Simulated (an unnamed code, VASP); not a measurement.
## One calculation of Ir, two programs

File INCAR:

```
SYSTEM = Ir
ALGO = Fast
EDIFF = 1E-6
ENCUT = 520
GGA = PE
ISIF = 2
ISMEAR = 0
LASPH = .TRUE.
LCHARG = .FALSE.
LREAL = .FALSE.
LWAVE = .FALSE.
NBANDS = 16
NELM = 100
PREC = Accurate
SIGMA = 0.02
```

The input KPOINTS:

```
k-points
0
G
  18 18 12
  0 0 0
```

File POSCAR:

```
Ir
1.0
    2.7513778946      0.1547650066      0.0000000000
   -1.2416585200      2.3053806488      0.0000000000
    0.0000000000      0.0000000000      4.4622900000
Ir
2
Direct
    0.6666666667      0.3333333333      0.7500000000
    0.3333333333      0.6666666667      0.2500000000
```

Input for the unnamed code:

```yaml
crystal:
  lattice:
    - [2.7513778946, 0.1547650066, 0.0]
    - [-1.24165852, 2.3053806488, 0.0]
    - [0.0, 0.0, 4.46229]
  atoms:
    - { symbol: Ir, position: [0.6666666667, 0.3333333333, 0.75] }
    - { symbol: Ir, position: [0.3333333333, 0.6666666667, 0.25] }
basis:
  ecutwfc: 420
kpoints:
  mp_grid: { grid: [18, 18, 12] }
hamiltonian:
  xc: pbe
scf:
  occupations: { method: gaussian, width: 0.02 }
output:
  forces: true
  stress: true
  eigenvalues: true
```

Change from the starting cell: strain +0.1125 x Voigt [0, 0, 0, 0, 0, 1], atoms carried along.

Alike in both runs: task single point; functional PBE; k mesh 18 × 18 × 12; occupations gaussian, width 0.02 eV; no spin polarisation.

```csv
,VASP,unnamed code
version,VASP 6.6.1,unnamed code
potentials or method,"VASP PAW PBE potentials, release 64 (Ir)","scalar-relativistic, plane waves, PAW"
plane-wave cutoff (eV),520,420
valence electrons in the cell,18,34
```

|  | VASP | unnamed code | unnamed code less VASP |
| --- | --- | --- | --- |
| gap on the k mesh at the Fermi level (eV) | none | none | - |
| pressure (GPa) | 3.6 | 3.1 | -0.50 |
| traceless stress, the component that is largest in VASP (GPa) | -21.80 | -21.88 | -0.082 |
| rms of the force components (eV/Å) | 0.120 | 0.116 | -0.0034 |

Atom by atom the forces differ by 0.003 eV/Å (rms over components). A gap of «none» marks a metal or a gap that the smearing closes. With one functional, cell and mesh, what is left measures potentials, basis and numerics. VASP's potentials hold 18 valence electrons a cell and the unnamed code's 34, so a difference there can come from the potentials and not from the codes.

Neither program's run includes spin-orbit coupling.

Cost of the runs:

- unnamed code: 29 s of wall time on 1 thread of an Arm Neoverse V1, started by `dft run input.yaml --threads 1 --pin off --max-ram 2560MiB --backend cpu --events-out ev --progress --plain --runs-dir out`.

Each run was timed once on a shared host, so it is rough. A run may also have computed things that aren't shown. The unnamed code was a development build. These times show the scale of the cost.
